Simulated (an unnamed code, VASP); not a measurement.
# One calculation of Li2S, two programs

```
Li S
1.0
     0.00069    2.83852    2.87488
     2.82890   -0.03254    2.90811
     2.80663    2.84947   -0.01026
Li S
2 1
Direct
  0.21536 0.27316 0.25601
  0.73452 0.74682 0.79112
  0.02207 0.01216 0.00149
```

Alike in both runs: task single point; functional PBE; k mesh 4 × 4 × 4; no spin polarisation.

|  | VASP | unnamed code |
| --- | --- | --- |
| version | VASP 6.6.1 | unnamed code |
| potentials or method | VASP PAW PBE potentials, release 64 (Li_sv, S), cutoff 750 eV | plane waves, PAW |
| occupations | gaussian, width 0.01 eV | fixed |
| valence electrons in the cell | 12 | 12 |

```csv
,VASP,unnamed code,unnamed code less VASP
pressure (GPa),0.4,0.5,+0.12
"traceless stress, the component that is largest in VASP (GPa)",-1.12,-1.12,0.000
rms of the force components (eV/Å),0.277,0.275,-0.0020
```

Atom by atom the forces differ by 0.002 eV/Å (rms over components). The unnamed code's warnings: stress scf threshold loose.

The k mesh is coarse, so the values compare programs but aren't converged.
